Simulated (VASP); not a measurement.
# ScTe2 (Fm-3m) in VASP: single point with PBE+U

Aim: the single point of ScTe2 with PBE+U.

All numbers are computed with VASP 6.6.1; they aren't measurements. Logs are shortened: lines on timing, memory, paths and dates and some standing lists are left out, and cuts for length are marked.

## 1. The cell of the first run

It takes space group Fm-3m (No. 225, cubic). Conventional cell: a = 7.126 Å, b = 7.126 Å, c = 7.126 Å, α = 90.00°, β = 90.00°, γ = 90.00°. Sc (site symmetry m-3m) has 8 Te at 3.09 Å within 4.1 Å. Te (site symmetry -43m) has 4 Sc at 3.09 Å and 6 Te at 3.56 Å within 4.1 Å.

## 2. Single point, PBE+U

INCAR

```
  ALGO = Normal
  EDIFF = 1E-6
  ENCUT = 500
  GGA = PE
  GGA_COMPAT = F
  ISIF = 2
  ISMEAR = 0
  LASPH = T
  LCHARG = F
  LDAU = T
  LDAUJ = 0 0
  LDAUL = 2 -1
  LDAUPRINT = 1
  LDAUTYPE = 2
  LDAUU = 2 0
  LMAXMIX = 4
  LREAL = F
  LWAVE = F
  NBANDS = 18
  NELM = 200
  PREC = Accurate
  SIGMA = 0.05
```

KPOINTS

```
k-points
0
Gamma
  8 8 8
```

POSCAR

```
ScTe2
1.0
    0.0000000000      3.5627719815      3.5627719815
    3.5627719815      0.0000000000      3.5627719815
    3.5627719815      3.5627719815      0.0000000000
Sc Te
1 2
Direct
    0.0000000000      0.0000000000      0.0000000000
    0.2500000000      0.2500000000      0.2500000000
    0.7500000000      0.7500000000      0.7500000000
```

Potentials or basis: VASP PAW PBE potentials, release 64 (Sc_sv, Te).

Run with:

```console
$ cat potpaw_PBE.64/Sc_sv/POTCAR potpaw_PBE.64/Te/POTCAR > POTCAR
$ mpirun -np 1 vasp_std > vasp.out
```

OUTCAR:

```text
EDIFF = 1E-6
   ENCUT = 500
   GGA = PE
   ISIF = 2
   ISMEAR = 0
   LASPH = T
   LREAL = F
   NELM = 200
   PREC = Accurate

 ion  position               nearest neighbor table
   1  0.000  0.000  0.000-   3 3.09   3 3.09   3 3.09   2 3.09   3 3.09   2 3.09   2 3.09   2 3.09

   2  0.250  0.250  0.250-   1 3.09   1 3.09   1 3.09   1 3.09   3 3.56   3 3.56   3 3.56   3 3.56
                             3 3.56   3 3.56
   3  0.750  0.750  0.750-   1 3.09   1 3.09   1 3.09   1 3.09   2 3.56   2 3.56   2 3.56   2 3.56
                             2 3.56   2 3.56

  LATTYP: Found a face centered cubic cell.
 ALAT       =     7.1255439630

  Lattice vectors:

 A1 = (   0.0000000000,   3.5627719815,   3.5627719815)
 A2 = (   3.5627719815,   0.0000000000,   3.5627719815)
 A3 = (   3.5627719815,   3.5627719815,   0.0000000000)

Analysis of symmetry for initial positions (statically):
=====================================================================
 Subroutine PRICEL returns:
 Original cell was already a primitive cell.

 Routine SETGRP: Setting up the symmetry group for a
 face centered cubic supercell.

 Subroutine GETGRP returns: Found 48 space group operations
 (whereof 48 operations were pure point group operations)
 out of a pool of 48 trial point group operations.

The static configuration has the point symmetry O_h .

Analysis of symmetry for dynamics (positions and initial velocities):
=====================================================================
 Subroutine PRICEL returns:
 Original cell was already a primitive cell.

 Routine SETGRP: Setting up the symmetry group for a
 face centered cubic supercell.

 Subroutine GETGRP returns: Found 48 space group operations
 (whereof 48 operations were pure point group operations)
 out of a pool of 48 trial point group operations.

The dynamic configuration has the point symmetry O_h .

 Subroutine INISYM returns: Found 48 space group operations
[... 147 lines left out ...]

  0.1372 -0.0000  0.0000  0.0000 -0.0000
 -0.0000  0.1372  0.0000 -0.0000 -0.0000
  0.0000  0.0000  0.0208  0.0000  0.0000
  0.0000 -0.0000  0.0000  0.1372  0.0000
 -0.0000 -0.0000  0.0000  0.0000  0.0208

spin component  2

  0.1372 -0.0000  0.0000  0.0000 -0.0000
 -0.0000  0.1372  0.0000 -0.0000 -0.0000
  0.0000  0.0000  0.0208  0.0000  0.0000
  0.0000 -0.0000  0.0000  0.1372  0.0000
 -0.0000 -0.0000  0.0000  0.0000  0.0208

 occupancies and eigenvectors

  o =  0.0208  v =  0.0000  0.0000 -0.1112  0.0000  0.9938  0.0000  0.0000  0.0000  0.0000  0.0000      0.0000  0.0000  0.0000  0.0000  0.0000  0.0000  0.0000  0.0000  0.0000  0.0000
  o =  0.0208  v =  0.0000  0.0000  0.0000  0.0000  0.0000  0.0000  0.0000 -0.1112  0.0000  0.9938      0.0000  0.0000  0.0000  0.0000  0.0000  0.0000  0.0000  0.0000  0.0000  0.0000
  o =  0.0208  v =  0.0000  0.0000  0.0000  0.0000  0.0000  0.0000  0.0000  0.9938 -0.0000  0.1112      0.0000  0.0000  0.0000  0.0000  0.0000  0.0000  0.0000  0.0000  0.0000  0.0000
  o =  0.0208  v =  0.0000  0.0000  0.9938 -0.0000  0.1112  0.0000  0.0000  0.0000  0.0000  0.0000      0.0000  0.0000  0.0000  0.0000  0.0000  0.0000  0.0000  0.0000  0.0000  0.0000
  o =  0.1372  v =  0.0000 -0.1602  0.0000  0.9871 -0.0000  0.0000  0.0000  0.0000  0.0000  0.0000      0.0000  0.0000  0.0000  0.0000  0.0000  0.0000  0.0000  0.0000  0.0000  0.0000
  o =  0.1372  v =  0.0000  0.0000  0.0000  0.0000  0.0000  0.0000 -0.1602  0.0000  0.9871 -0.0000      0.0000  0.0000  0.0000  0.0000  0.0000  0.0000  0.0000  0.0000  0.0000  0.0000
  o =  0.1372  v =  0.0000  0.0000  0.0000  0.0000  0.0000  0.0000 -0.9871  0.0000 -0.1602  0.0000      0.0000  0.0000  0.0000  0.0000  0.0000  0.0000  0.0000  0.0000  0.0000  0.0000
  o =  0.1372  v =  0.0000 -0.9871  0.0000 -0.1602  0.0000  0.0000  0.0000  0.0000  0.0000  0.0000      0.0000  0.0000  0.0000  0.0000  0.0000  0.0000  0.0000  0.0000  0.0000  0.0000
  o =  0.1372  v =  1.0000  0.0000  0.0000  0.0000  0.0000  0.0000  0.0000  0.0000  0.0000  0.0000      0.0000  0.0000  0.0000  0.0000  0.0000  0.0000  0.0000  0.0000  0.0000  0.0000
  o =  0.1372  v =  0.0000  0.0000  0.0000  0.0000  0.0000  1.0000  0.0000  0.0000  0.0000  0.0000      0.0000  0.0000  0.0000  0.0000  0.0000  0.0000  0.0000  0.0000  0.0000  0.0000

 number of electron      23.0000002 magnetization

 Free energy of the ion-electron system (eV)
  ---------------------------------------------------
  ext. energy  EPLUGINS =         0.00000000
  ---------------------------------------------------
  free energy    TOTEN  =       -14.02811898 eV

  energy without entropy =      -14.02556931  energy(sigma->0) =      -14.02684414

 E-fermi :   5.4207     XC(G=0):  -9.2694

 val. band max:        5.3734620790   @ k =   0.2500   0.2500   0.0000
 cond. band min:       5.4222711193   @ k =   0.3750   0.2500   0.1250
 fundamental gap:      0.0488090403
 Fermi energy:         5.4206924471

 k-point     1 :       0.0000    0.0000    0.0000
  band No.  band energies     occupation
      1     -45.1244      2.00000
      2     -23.7127      2.00000
      3     -23.7127      2.00000
      4     -23.7127      2.00000
      5      -6.7475      2.00000
      6      -3.6657      2.00000
[... 481 lines left out ...]
      5      -5.3512      2.00000
      6      -5.2777      2.00000
[... 10 lines left out ...]
     17       8.7922      0.00000
     18      10.3835      0.00000

 [... further k-points ...]

------------------------ aborting loop because EDIFF is reached ----------------------------------------

  FORCE on cell =-STRESS in cart. coord.  units (eV):
  Direction    XX          YY          ZZ          XY          YZ          ZX
  --------------------------------------------------------------------------------------
  -------------------------------------------------------------------------------------
  Total        0.6143364      0.6143364      0.6143364      0.0000000     -0.0000000     -0.0000000
  in kB       10.8823508     10.8823508     10.8823508      0.0000000     -0.0000000     -0.0000000
  external PRESSURE =      10.8823508 kB  Pullay stress =       0.0000000 kB

 VOLUME and BASIS-vectors are now :
 -----------------------------------------------------------------------------
  energy-cutoff  :      500.00
  volume of cell :       90.45
      direct lattice vectors                 reciprocal lattice vectors
     0.000000000  3.562771982  3.562771982    -0.140340163  0.140340163  0.140340163
     3.562771982  0.000000000  3.562771982     0.140340163 -0.140340163  0.140340163
     3.562771982  3.562771982  0.000000000     0.140340163  0.140340163 -0.140340163

 POSITION                                       TOTAL-FORCE (eV/Angst)
 -----------------------------------------------------------------------------------
      0.00000      0.00000      0.00000         0.000000     -0.000000     -0.000000
      1.78139      1.78139      1.78139        -0.000000      0.000000      0.000000
      5.34416      5.34416      5.34416         0.000000     -0.000000     -0.000000
 -----------------------------------------------------------------------------------
    total drift:                               -0.000000      0.000000      0.000000

  FREE ENERGIE OF THE ION-ELECTRON SYSTEM (eV)
  ---------------------------------------------------
  free  energy   TOTEN  =       -14.0281189783 eV

  energy  without entropy=      -14.0255693052  energy(sigma->0) =      -14.02684414
```

OSZICAR:

```text
N       E                     dE             d eps       ncg     rms          rms(c)
DAV:   1     0.166937546363E+03    0.16694E+03   -0.91192E+03  1044   0.107E+03
DAV:   2    -0.546876904561E+00   -0.16748E+03   -0.16433E+03  1060   0.324E+02
DAV:   3    -0.153202982063E+02   -0.14773E+02   -0.14424E+02  1578   0.801E+01
DAV:   4    -0.158836624349E+02   -0.56336E+00   -0.55915E+00  1608   0.169E+01
DAV:   5    -0.158972381007E+02   -0.13576E-01   -0.13572E-01  1616   0.252E+00    0.881E+00
DAV:   6    -0.140003652079E+02    0.18969E+01   -0.59358E+00  1628   0.231E+01    0.431E+00
DAV:   7    -0.140225024223E+02   -0.22137E-01   -0.19703E-01  1388   0.328E+00    0.231E+00
DAV:   8    -0.140267126628E+02   -0.42102E-02   -0.25037E-02  1416   0.121E+00    0.328E-01
DAV:   9    -0.140277203381E+02   -0.10077E-02   -0.33537E-03  1736   0.548E-01    0.193E-01
DAV:  10    -0.140286991321E+02   -0.97879E-03   -0.49842E-03  1562   0.668E-01    0.144E-01
DAV:  11    -0.140281181956E+02    0.58094E-03   -0.40726E-03  1510   0.637E-01    0.317E-02
DAV:  12    -0.140281050344E+02    0.13161E-04   -0.16029E-04  1608   0.121E-01    0.193E-02
DAV:  13    -0.140281260135E+02   -0.20979E-04   -0.65759E-05  1468   0.587E-02    0.164E-02
DAV:  14    -0.140281188706E+02    0.71429E-05   -0.26273E-05  1556   0.498E-02    0.407E-03
DAV:  15    -0.140281189783E+02   -0.10765E-06   -0.43196E-07   772   0.424E-03
   1 F= -.14028119E+02 E0= -.14026844E+02  d E =-.254967E-02
```

It took 55 s on 1 thread of Intel Xeon (Emerald Rapids), shared host; peak memory 0.25 GiB.

Results:

* Free energy: -14.0281 eV
* Pressure: 1.1 GPa
* Band gap on the k mesh: zero (an odd number of electrons rules out a gap without spin polarisation)

Eigenvalues of the final occupation matrices:
| site | spin | trace | eigenvalues |
| --- | --- | --- | --- |
| site 1 d | 1 | 0.45 | 0.02 0.02 0.14 0.14 0.14 |
| site 1 d | 2 | 0.45 | 0.02 0.02 0.14 0.14 0.14 |

Caveat: spin-orbit coupling is left out, which moves the levels of the heavy elements; an odd number of electrons without spin polarisation forces a metal; a magnetic or distorted state may lie lower; U without spin polarisation on a metal has little footing; the U is typed as a test and isn't derived for this compound.

The gap in the log of VASP goes by the Fermi energy; the results here count the filled bands.